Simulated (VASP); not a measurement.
# TlSbO2 (R-3m) in VASP: a series of runs

Aim: see how the results for TlSbO2 move with the level of theory and the settings. Levels: PBE, r2SCAN. Tasks: single point.

Program: VASP 6.6.1. These are calculated values, not measurements. Logs are shortened: lines on timing, memory, paths and dates and some standing lists are left out, and cuts for length are marked.

### Step 1. The cell of the first run

The structure is trigonal, space group R-3m (No. 166). Conventional cell: a = 3.614 Å, b = 3.614 Å, c = 20.109 Å, α = 90.00°, β = 90.00°, γ = 120.00°. Within 4.0 Å of Tl (site symmetry -3m) lie 6 O at 2.99 Å and 6 Tl at 3.61 Å and 6 Sb at 3.95 Å. Within 3.2 Å of Sb (site symmetry -3m) lie 6 O at 2.41 Å. Within 3.3 Å of O (site symmetry 3m) lie 3 Sb at 2.41 Å and 3 Tl at 2.99 Å and 3 O at 3.20 Å.

### Step 2. Single point, PBE (18.96 Å³/atom)

The input, INCAR:

```
PREC     = Accurate       # precision mode
ENCUT    = 520            # plane-wave cutoff, eV
EDIFF    = 1E-6           # SCF threshold, eV
ISMEAR   = -1             # smearing method
SIGMA    = 0.02           # smearing width, eV
LREAL    = False          # projectors in reciprocal space
LASPH    = True           # aspherical terms in the spheres
NELM     = 60             # most SCF steps
ALGO     = Normal         # electronic algorithm
ISIF     = 2              # what is computed and relaxed
LWAVE    = False          # write WAVECAR
LCHARG   = True           # write CHGCAR
GGA      = PE             # functional
LELF     = True           # ELF
LVHAR    = True         
NBANDS   = 23             # bands
```

The input, KPOINTS:

```
Automatic mesh
0
Gamma
  8 8 8
```

The input, POSCAR:

```
TlSbO2
1.0
    1.8071763361      1.0433737441      6.7028859138
   -1.8071763361      1.0433737441      6.7028859138
    0.0000000000     -2.0867474883      6.7028859138
Tl Sb O
1 1 2
Direct
    1.0000000000      0.0000000000      0.0000000000
    0.5000000000      0.5000000000      0.5000000000
    0.2271168170      0.2271168170      0.2271168170
    0.7728831830      0.7728831830      0.7728831830
```

Potentials or basis: VASP PAW PBE potentials, release 64 (Tl_d, Sb, O).

On the command line:

```console
$ cat potpaw_PBE.64/Tl_d/POTCAR potpaw_PBE.64/Sb/POTCAR potpaw_PBE.64/O/POTCAR > POTCAR
$ mpirun -np 1 vasp_std > vasp.out
```

OUTCAR:

```text
PREC = Accurate
   ENCUT = 520
   EDIFF = 1E-6
   ISMEAR = -1
   LREAL = False
   LASPH = True
   NELM = 60
   ISIF = 2
   GGA = PE

 ion  position               nearest neighbor table
   1  0.000  0.000  0.000-   4 2.99   4 2.99   3 2.99   3 2.99   4 2.99   3 2.99   2 3.95   2 3.95
                             2 3.95   2 3.95   2 3.95   2 3.95
   2  0.500  0.500  0.500-   3 2.41   3 2.41   4 2.41   4 2.41   3 2.41   4 2.41   1 3.95   1 3.95
                             1 3.95   1 3.95   1 3.95   1 3.95
   3  0.227  0.227  0.227-   2 2.41   2 2.41   2 2.41   1 2.99   1 2.99   1 2.99
   4  0.773  0.773  0.773-   2 2.41   2 2.41   2 2.41   1 2.99   1 2.99   1 2.99

  LATTYP: Found a trigonal (rhomboedric) cell.
 ALAT       =     7.0201990465
 COS(alpha) =     0.8674645046

  Lattice vectors:

 A1 = (   1.8071763361,   1.0433737441,   6.7028859138)
 A2 = (  -1.8071763361,   1.0433737441,   6.7028859138)
 A3 = (   0.0000000000,  -2.0867474883,   6.7028859138)

Analysis of symmetry for initial positions (statically):
=====================================================================
 Subroutine PRICEL returns:
 Original cell was already a primitive cell.

 Routine SETGRP: Setting up the symmetry group for a
 trigonal (rhombohedral) supercell.

 Subroutine GETGRP returns: Found 12 space group operations
 (whereof 12 operations were pure point group operations)
 out of a pool of 12 trial point group operations.

The static configuration has the point symmetry D_3d.

Analysis of symmetry for dynamics (positions and initial velocities):
=====================================================================
 Subroutine PRICEL returns:
 Original cell was already a primitive cell.

 Routine SETGRP: Setting up the symmetry group for a
 trigonal (rhombohedral) supercell.

 Subroutine GETGRP returns: Found 12 space group operations
 (whereof 12 operations were pure point group operations)
 out of a pool of 12 trial point group operations.

The dynamic configuration has the point symmetry D_3d.

 Subroutine INISYM returns: Found 12 space group operations
 (whereof 12 operations are pure point group operations),
 and found     1 'primitive' translations

----------------------------------------------------------------------------------------

                                     Primitive cell

  volume of cell :      75.8322

  direct lattice vectors                    reciprocal lattice vectors
     1.807176336  1.043373744  6.702885914     0.276674716  0.159738222  0.049729823
    -1.807176336  1.043373744  6.702885914    -0.276674716  0.159738222  0.049729823
     0.000000000 -2.086747488  6.702885914     0.000000000 -0.319476444  0.049729823

  length of vectors
     7.020199047  7.020199047  7.020199047     0.323323760  0.323323760  0.323323760

  position of ions in fractional coordinates (direct lattice)
     0.000000000  0.000000000  0.000000000
     0.500000000  0.500000000  0.500000000
     0.227116817  0.227116817  0.227116817
     0.772883183  0.772883183  0.772883183

  ion indices of the primitive-cell ions
   primitive index   ion index
                 1           1
                 2           2
                 3           3
                 4           4

----------------------------------------------------------------------------------------

 KPOINTS: Automatic mesh

Automatic generation of k-mesh.
 Grid dimensions read from file:
 generate k-points for:    8    8    8

 Generating k-lattice:

  Cartesian coordinates                     Fractional coordinates (reciprocal lattice)
     0.034584340  0.019967278  0.006216228     0.125000000  0.000000000  0.000000000
    -0.034584340  0.019967278  0.006216228     0.000000000  0.125000000  0.000000000
     0.000000000 -0.039934555  0.006216228     0.000000000  0.000000000  0.125000000

  Length of vectors
     0.040415470  0.040415470  0.040415470

  Shift w.r.t. Gamma in fractional coordinates (k-lattice)
     0.000000000  0.000000000  0.000000000

 Subroutine IBZKPT returns following result:
 ===========================================

 Found     65 irreducible k-points:

 Following reciprocal coordinates:
            Coordinates               Weight
  0.000000  0.000000  0.000000      1.000000
  0.125000 -0.000000  0.000000      6.000000
  0.250000 -0.000000  0.000000      6.000000
  0.375000  0.000000 -0.000000      6.000000
  0.500000 -0.000000  0.000000      3.000000
  0.125000  0.125000  0.000000      6.000000
[... 16 lines left out ...]
  0.250000  0.125000  0.125000      6.000000
  0.375000  0.125000  0.125000      6.000000
 [... further k-points ...]
   k-points           NKPTS =     65   k-points in BZ     NKDIM =     65   number of bands    NBANDS=     23
   number of dos      NEDOS =    301   number of ions     NIONS =      4
   total plane-waves  NPLWV = 157464
   dimension x,y,z NGX =    54 NGY =   54 NGZ =   54
   dimension x,y,z NGXF=   108 NGYF=  108 NGZF=  108
   ions per type =               1   1   2
   NGX,Y,Z   is equivalent  to a cutoff of  12.79, 12.79, 12.79 a.u.
   NGXF,Y,Z  is equivalent  to a cutoff of  25.58, 25.58, 25.58 a.u.
 SYSTEM =  unknown system
   PREC   = accura    normal or accurate (medium, high low for compatibility)
   ISTART =      0    job   : 0-new  1-cont  2-samecut
   ICHARG =      2    charge: 1-file 2-atom 10-const
   ISPIN  =      1    spin polarized calculation?
   LNONCOLLINEAR =      F non collinear calculations
   LSORBIT =      F    spin-orbit coupling
   LASPH  =      T    aspherical Exc in radial PAW
   ENCUT  =  520.0 eV  38.22 Ry    6.18 a.u.  13.05 13.05 13.05*2*pi/ulx,y,z
   NELM   =     60;   NELMIN=  2; NELMDL= -5     # of ELM steps
   EDIFF  = 0.1E-05   stopping-criterion for ELM
   LREAL  =      F    real-space projection
   EDIFFG = 0.1E-04   stopping-criterion for IOM
   NSW    =      0    number of steps for IOM
   IBRION =     -1    ionic relax: 0-MD 1-quasi-New 2-CG
   NFREE  =      0    steps in history (QN), initial steepest desc. (CG)
   ISIF   =      2    stress and relaxation
   ISYM   =      2    0-nonsym 1-usesym 2-fastsym
   POTIM  = 0.5000    time-step for ionic-motion
   TEBEG  =    0.0;   TEEND  =   0.0 temperature during run
   PSTRESS=    0.0 pullay stress
   NELECT =      30.0000    total number of electrons
   NUPDOWN=      -1.0000    fix difference up-down
   EMIN   =  10.00;   EMAX   =-10.00  energy-range for DOS
   EFERMI =   0.00;   METHOD = LEGACY
   ISMEAR =    -1;   SIGMA  =   0.02  broadening in eV -4-tet -1-fermi 0-gaus
   EFERMI_NEDOS =   21; number of points for ismear=-14 and -15
   IALGO  =     38    algorithm
   IMIX   =      4    mixing-type and parameters
     AMIX     =   0.40;   BMIX     =  1.00
     AMIX_MAG =   1.60;   BMIX_MAG =  1.00
  volume/ion in A,a.u.               =      18.96       127.94
  Fermi-wavevector in a.u.,A,eV,Ry     =   1.201796  2.271065 19.651079  1.444314
  Thomas-Fermi vector in A             =   2.337595
   LORBIT       =      0    0 simple, 1 ext, 2 COOP (PROOUT), +10 PAW based schemes
   GGA     = PE    functional components
   LHFCALC =     F    Hartree Fock is set to
   AEXX    =    0.0000 exact exchange contribution
   IVDW    =     0    specifies the selected vdW correction
   LEPSILON=     F    determine dielectric tensor
   LRPA    =     F    only Hartree local field effects (RPA)
 non-spin polarized calculation
  energy-cutoff  :      520.00
  volume of cell :       75.83
 maximum number of plane-waves:      2070
 NGX is ok and might be reduce to    54

 number of electron      30.0000003 magnetization

 Free energy of the ion-electron system (eV)
  ---------------------------------------------------
  ext. energy  EPLUGINS =         0.00000000
  ---------------------------------------------------
  free energy    TOTEN  =       -19.38511911 eV

  energy without entropy =      -19.38392568  energy(sigma->0) =      -19.38452240

 E-fermi :   5.5367     XC(G=0):  -9.9863

 val. band max:        5.5145480232   @ k =  -0.2500   0.2500   0.0000
 cond. band min:       5.5388077027   @ k =   0.0000   0.0000   0.0000
 fundamental gap:      0.0242596794
 Fermi energy:         5.5366837663

 k-point     1 :       0.0000    0.0000    0.0000
  band No.  band energies     occupation
      1     -12.5048      2.00000
      2     -11.6030      2.00000
      3      -5.6266      2.00000
      4      -5.6266      2.00000
      5      -5.6164      2.00000
      6      -5.3414      2.00000
[... 15 lines left out ...]
     22      15.4514      0.00000
     23      16.2462      0.00000

 k-point     2 :       0.1250   -0.0000    0.0000
  band No.  band energies     occupation
      1     -12.4169      2.00000
      2     -11.5755      2.00000
      3      -5.6464      2.00000
      4      -5.5820      2.00000
      5      -5.5700      2.00000
      6      -5.3647      2.00000
[... 15 lines left out ...]
     22      14.6671      0.00000
     23      15.5088      0.00000

 k-point     3 :       0.2500   -0.0000    0.0000
  band No.  band energies     occupation
      1     -12.1845      2.00000
      2     -11.5166      2.00000
      3      -5.6969      2.00000
      4      -5.4724      2.00000
      5      -5.4685      2.00000
      6      -5.4201      2.00000
[... 15 lines left out ...]
     22      13.6238      0.00000
     23      15.7506      0.00000

 k-point     4 :       0.3750    0.0000   -0.0000
  band No.  band energies     occupation
      1     -11.9042      2.00000
      2     -11.4853      2.00000
      3      -5.7465      2.00000
      4      -5.4902      2.00000
      5      -5.3891      2.00000
      6      -5.3666      2.00000
[... 15 lines left out ...]
     22      13.2680      0.00000
     23      15.6138      0.00000

 k-point     5 :       0.5000   -0.0000    0.0000
  band No.  band energies     occupation
      1     -11.7502      2.00000
      2     -11.5036      2.00000
      3      -5.7664      2.00000
      4      -5.5135      2.00000
      5      -5.3931      2.00000
      6      -5.3327      2.00000
[... 15 lines left out ...]
     22      13.1832      0.00000
     23      15.4758      0.00000

 k-point     6 :       0.1250    0.1250    0.0000
  band No.  band energies     occupation
      1     -12.4156      2.00000
      2     -11.5772      2.00000
      3      -5.6458      2.00000
      4      -5.5821      2.00000
      5      -5.5704      2.00000
      6      -5.3643      2.00000
[... 15 lines left out ...]
     22      14.9662      0.00000
     23      15.4326      0.00000

 k-point     7 :       0.2500    0.1250   -0.0000
  band No.  band energies     occupation
      1     -12.2544      2.00000
      2     -11.5345      2.00000
      3      -5.6493      2.00000
      4      -5.5724      2.00000
      5      -5.4605      2.00000
      6      -5.4011      2.00000
[... 353 lines left out ...]
     22      14.2332      0.00000
     23      15.2257      0.00000

 k-point    21 :       0.5000    0.5000    0.0000
  band No.  band energies     occupation
      1     -11.7383      2.00000
      2     -11.5161      2.00000
      3      -5.7692      2.00000
      4      -5.5018      2.00000
      5      -5.3914      2.00000
      6      -5.3488      2.00000
[... 15 lines left out ...]
     22      12.3126      0.00000
     23      14.5830      0.00000

 k-point    22 :       0.1250    0.1250    0.1250
  band No.  band energies     occupation
      1     -12.5010      2.00000
      2     -11.6083      2.00000
      3      -5.6267      2.00000
      4      -5.6267      2.00000
      5      -5.6163      2.00000
      6      -5.3414      2.00000
[... 15 lines left out ...]
     22      15.5127      0.00000
     23      16.3309      0.00000

 k-point    23 :       0.2500    0.1250    0.1250
  band No.  band energies     occupation
      1     -12.4117      2.00000
      2     -11.5825      2.00000
      3      -5.6473      2.00000
      4      -5.5820      2.00000
      5      -5.5695      2.00000
      6      -5.3661      2.00000
[... 15 lines left out ...]
     22      14.5195      0.00000
     23      15.8511      0.00000

 k-point    24 :       0.3750    0.1250    0.1250
  band No.  band energies     occupation
      1     -12.1809      2.00000
      2     -11.5205      2.00000
      3      -5.6992      2.00000
      4      -5.4725      2.00000
      5      -5.4680      2.00000
      6      -5.4243      2.00000
[... 15 lines left out ...]
     22      13.3475      0.00000
     23      16.4679      0.00000

 [... further k-points ...]

------------------------ aborting loop because EDIFF is reached ----------------------------------------

  FORCE on cell =-STRESS in cart. coord.  units (eV):
  Direction    XX          YY          ZZ          XY          YZ          ZX
  --------------------------------------------------------------------------------------
  -------------------------------------------------------------------------------------
  Total       -2.3494398     -2.3494398     -2.0886672      0.0000000      0.0000000      0.0000000
  in kB      -49.6388140    -49.6388140    -44.1292265      0.0000000      0.0000000      0.0000000
  external PRESSURE =     -47.8022848 kB  Pullay stress =       0.0000000 kB

 VOLUME and BASIS-vectors are now :
 -----------------------------------------------------------------------------
  energy-cutoff  :      520.00
  volume of cell :       75.83
      direct lattice vectors                 reciprocal lattice vectors
     1.807176336  1.043373744  6.702885914     0.276674716  0.159738222  0.049729823
    -1.807176336  1.043373744  6.702885914    -0.276674716  0.159738222  0.049729823
     0.000000000 -2.086747488  6.702885914     0.000000000 -0.319476444  0.049729823

 POSITION                                       TOTAL-FORCE (eV/Angst)
 -----------------------------------------------------------------------------------
      0.00000      0.00000      0.00000        -0.000000      0.000000      0.000000
      0.00000     -0.00000     10.05433         0.000000     -0.000000      0.000000
      0.00000     -0.00000      4.56701        -0.000000      0.000000     -0.255976
      0.00000     -0.00000     15.54164        -0.000000     -0.000000      0.255976
 -----------------------------------------------------------------------------------
    total drift:                               -0.000000     -0.000000      0.000000

  FREE ENERGIE OF THE ION-ELECTRON SYSTEM (eV)
  ---------------------------------------------------
  free  energy   TOTEN  =       -19.3851191115 eV

  energy  without entropy=      -19.3839256819  energy(sigma->0) =      -19.38452240
```

Wall time 3 min (1 thread of Intel Xeon 6975P-C (Granite Rapids), shared host); peak memory 0.45 GiB.

What came out:

| Quantity | Value |
| --- | --- |
| Free energy | -19.3851 eV |
| Pressure | -4.8 GPa |
| Largest force | 0.256 eV/Å |
| Band gap on the k mesh | 0.02 eV (least direct gap 0.16 eV) |

Forces on the atoms (eV/Å):
```
Tl   0.000  0.000  0.000
Sb   0.000  0.000  0.000
O    0.000  0.000 -0.256
O    0.000  0.000  0.256
```

Stress tensor (GPa, compression positive):
```
-4.96  0.00  0.00
 0.00 -4.96  0.00
 0.00  0.00 -4.41
```

Levels at points of the mesh, in eV from the valence-band top:
| k point | band 12 | band 13 | band 14 | band 15 | band 16 | band 17 | band 18 | band 19 |
| --- | --- | --- | --- | --- | --- | --- | --- | --- |
| (0.00, 0.00, 0.00) | -2.64 | -2.39 | -2.39 | -0.36 | 0.02 | 4.28 | 4.28 | 5.69 |
| (0.50, 0.00, 0.00) | -2.95 | -2.36 | -2.24 | -0.85 | 1.02 | 2.21 | 4.46 | 4.94 |
| (0.50, 0.50, 0.00) | -3.38 | -2.23 | -2.07 | -0.31 | 0.12 | 3.00 | 4.43 | 4.99 |
| (0.50, 0.50, 0.50) | -2.43 | -2.43 | -2.17 | -1.26 | 1.09 | 4.12 | 4.42 | 4.42 |

Caveat: the cell stands under tension; spin-orbit coupling is left out, which moves the levels of the heavy elements.

### Step 3. Single point, r2SCAN (16.30 Å³/atom)

This run uses another cell than the first one, of 16.30 Å³/atom.

The input, POSCAR:

```
TlSbO2
1.0
    1.7222316826      0.9943309256      6.3437414326
   -1.7222316826      0.9943309256      6.3437414326
    0.0000000000     -1.9886618512      6.3437414326
Tl Sb O
1 1 2
Direct
    1.0000000000      0.0000000000      0.0000000000
    0.5000000000      0.5000000000      0.5000000000
    0.2271237174      0.2271237174      0.2271237174
    0.7728762826      0.7728762826      0.7728762826
```

The input, INCAR.step1:

```
SYSTEM = TlSbO2
PREC = Accurate
ENCUT = 520
ISMEAR = -1
SIGMA = 0.02
LREAL = .FALSE.
LASPH = .TRUE.
NELM = 80
NBANDS = 23
GGA = PE
ALGO = Normal
EDIFF = 1E-4
LWAVE = .TRUE.
LCHARG = .FALSE.
```

The input, INCAR.step2:

```
SYSTEM = TlSbO2
PREC = Accurate
ENCUT = 520
EDIFF = 1E-7
ISMEAR = -1
SIGMA = 0.02
LREAL = .FALSE.
LASPH = .TRUE.
NELM = 80
ALGO = Normal
ISIF = 2
LWAVE = .FALSE.
LCHARG = .TRUE.
METAGGA = R2SCAN
LMIXTAU = .TRUE.
LELF = .TRUE.
LVHAR = .TRUE.
NBANDS = 23
ISTART = 1
```

The input, KPOINTS:

```
Automatic mesh
0
G
  8 8 8
  0 0 0
```

Potentials or basis: VASP PAW PBE potentials, release 64 (Tl_d, Sb, O).

On the command line:

```console
$ cat potpaw_PBE.64/Tl_d/POTCAR potpaw_PBE.64/Sb/POTCAR potpaw_PBE.64/O/POTCAR > POTCAR
$ cp INCAR.step1 INCAR
$ mpirun -np 1 vasp_std > vasp.out
$ cp INCAR.step2 INCAR
$ mpirun -np 1 vasp_std > vasp.out
```

Run time: 9.7 min. Hardware: 1 thread of Intel Xeon 6975P-C (Granite Rapids), shared host; peak memory 0.45 GiB.

It converged, with:

| Item | Value |
| --- | --- |
| Free energy | -93.9888 eV |
| Pressure | 6.1 GPa |
| Largest force | 0.152 eV/Å |
| Band gap on the k mesh | zero (bands 15 and 16 overlap by 0.24 eV) |

Forces on the atoms (eV/Å):
```
Tl   0.000  0.000  0.000
Sb   0.000  0.000  0.000
O    0.000  0.000  0.152
O    0.000  0.000 -0.152
```

Stress tensor (GPa, compression positive):
```
6.12 0.00 0.00
0.00 6.12 0.00
0.00 0.00 5.98
```

Levels at points of the mesh, in eV from the Fermi level:
```
           k point  band 12  band 13  band 14  band 15  band 16  band 17  band 18  band 19
(0.00, 0.00, 0.00)    -4.02    -3.72    -3.72    -0.58    -0.24     4.76     4.76     6.42
(0.50, 0.00, 0.00)    -4.33    -3.69    -2.76    -1.06     0.71     2.32     5.08     5.31
(0.50, 0.50, 0.00)    -4.73    -3.50    -3.23    -0.72     0.18     3.16     4.96     5.64
(0.50, 0.50, 0.50)    -3.79    -3.79    -2.93    -2.09     1.03     4.69     4.98     4.98
```

Caveat: the cell stands under pressure; the PAW data sets were made with another functional, which shifts forces and pressure a little; spin-orbit coupling is left out, which moves the levels of the heavy elements.

[end of part 1 of 2]

The gap in the log of VASP goes by the Fermi energy; the results here count the filled bands.